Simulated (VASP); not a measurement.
Input of a VASP 6.6.1 run:

The input INCAR:

```
ALGO = Normal
EDIFF = 1E-6
ENCUT = 600
GGA = PS
GGA_COMPAT = False
ISIF = 2
ISMEAR = 0
LASPH = True
LCHARG = False
LDAU = True
LDAUJ = 0 0 0
LDAUL = 2 -1 -1
LDAUPRINT = 1
LDAUTYPE = 2
LDAUU = 3.5 0 0
LMAXMIX = 4
LREAL = False
LWAVE = False
NBANDS = 52
NELM = 200
PREC = Accurate
SIGMA = 0.05
```

KPOINTS

```
k-points
0
Gamma
  4 4 4
```

POSCAR

```
Mg7MnO8
1.0
    0.0000000000      4.2136000000      4.2136000000
    4.2136000000      0.0000000000      4.2136000000
    4.2136000000      4.2136000000      0.0000000000
Mn Mg O
1 7 8
Direct
    0.9994375189      0.0000793756      0.9997353717
    0.9995924742      0.9999178062      0.4997091621
    0.9994787365      0.5001081111      0.9997227622
    0.9995185045      0.5000247038      0.4996175138
    0.4996163378      0.9999884542      0.9996875225
    0.4995184139      0.9999864869      0.4997178456
    0.4995108924      0.5000872340      0.9995380577
    0.4995098776      0.4999239590      0.4996392746
    0.2496160719      0.2498538451      0.2495131605
    0.2547887602      0.2551890470      0.7443658653
    0.2547675979      0.7446503611      0.2548135295
    0.2547091246      0.7447083828      0.7444597565
    0.7442599124      0.2550618691      0.2548583462
    0.7443752899      0.2551165786      0.7442849112
    0.7443363235      0.7445539182      0.2548965965
    0.7495767050      0.7498877220      0.7496300797
```

Potentials or basis: VASP PAW PBE potentials, release 64 (Mn_pv, Mg, O).

The run is started by

```sh
$ cat potpaw_PBE.64/Mn_pv/POTCAR potpaw_PBE.64/Mg/POTCAR potpaw_PBE.64/O/POTCAR > POTCAR
$ mpirun -np 1 vasp_std > vasp.out
```

Problem. Predict the largest force.

Solution. 0.755 eV/Å.

Problem. Estimate the pressure.

Solution. -3.0 GPa.

Problem. Predict the band gap on the k mesh.

Solution. Zero (an odd number of electrons rules out a gap without spin polarisation).

Forces in eV/Å, atoms in the order of the input:
```
Mn  -0.012 -0.001 -0.001
Mg  -0.004 -0.005  0.000
Mg  -0.012  0.000 -0.006
Mg  -0.004  0.003 -0.003
Mg  -0.003 -0.006 -0.004
Mg  -0.004 -0.003 -0.002
Mg  -0.003  0.004 -0.005
Mg  -0.001  0.000 -0.001
O    0.008  0.003  0.001
O    0.004  0.001 -0.753
O    0.006 -0.747  0.004
O    0.747  0.000  0.005
O   -0.742  0.002  0.007
O    0.008  0.752  0.002
O    0.008 -0.002  0.755
O    0.004 -0.001  0.001
```

Caveat: the PAW data sets were made with another functional, which shifts forces and pressure a little; an odd number of electrons without spin polarisation forces a metal; a magnetic or distorted state may lie lower; the run has no spin polarisation; U without spin polarisation on a metal has little footing. Spin polarisation is off, so any magnetic state and its effect on volume and gap are missing.

The PBEsol+U single point behind this (16 atoms in its input) took 23 min (wall time) on one MPI rank of Intel Xeon 8259CL. The host was shared with other jobs.
